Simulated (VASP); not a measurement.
Write the native input for VASP 6.6.1 that does the following.

| Property | Result |
| --- | --- |
| Task | single point |
| Functional | PBEsol |
| Potentials or basis | VASP PAW PBE potentials, release 64 (Ge_d, C, N) |
| Cutoff | 600 eV |
| k mesh | 6 × 6 × 6 |
| Occupations | gaussian, width 0.05 eV |
| Spin | no spin polarisation |
| Dipole correction | no |
| Further INCAR settings | ALGO = Normal; EDIFF = 1e-06; NBANDS = 22 |

The structure of GeCN2 lies in POSCAR:

```
GeCN2
1.0
    1.7937903700      1.0356453500      4.8727376379
   -1.7937903700      1.0356453500      4.8727376379
    0.0000000000     -2.0712907100      4.8727376379
Ge C N
1 1 2
Direct
    0.0000000000      0.0000000000      0.0000000000
    0.5000000000      0.5000000000      0.5000000000
    0.4160956000      0.4160956000      0.4160956000
    0.5839044000      0.5839044000      0.5839044000
```

One way to write it, as run:

INCAR

```
SYSTEM = GeCN2
PREC     = Accurate       ! precision mode
ENCUT    = 600            ! plane-wave cutoff, eV
EDIFF    = 1E-6           ! SCF threshold, eV
ISMEAR   = 0              ! smearing method
SIGMA    = 0.05           ! smearing width, eV
LREAL    = .FALSE.        ! projectors in reciprocal space
LASPH    = .TRUE.         ! aspherical terms in the spheres
NELM     = 120            ! most SCF steps
ALGO     = Normal         ! electronic algorithm
ISIF     = 2              ! what is computed and relaxed
LWAVE    = .FALSE.        ! write WAVECAR
LCHARG   = .FALSE.        ! write CHGCAR
GGA      = PS             ! functional
NBANDS   = 22             ! bands
GGA_COMPAT= .FALSE.
```

KPOINTS

```
Automatic mesh
0
G
  6 6 6
  0 0 0
```

Potentials or basis: VASP PAW PBE potentials, release 64 (Ge_d, C, N).

The run is started by

```console
$ cat potpaw_PBE.64/Ge_d/POTCAR potpaw_PBE.64/C/POTCAR potpaw_PBE.64/N/POTCAR > POTCAR
$ mpirun -np 1 vasp_std > vasp.out
```

Results of the run:

- Pressure: -0.2 GPa
- Largest force: 1.136 eV/Å
- Band gap on the k mesh: 0.84 eV (least direct gap 1.86 eV)

Caveat: the stress differs along the axes, from -3 to 6 GPa; the PAW data sets were made with another functional, which shifts forces and pressure a little.

It took 67 s on 1 thread of Intel Xeon 8481C, with other jobs on the host, peak memory 0.28 GiB.
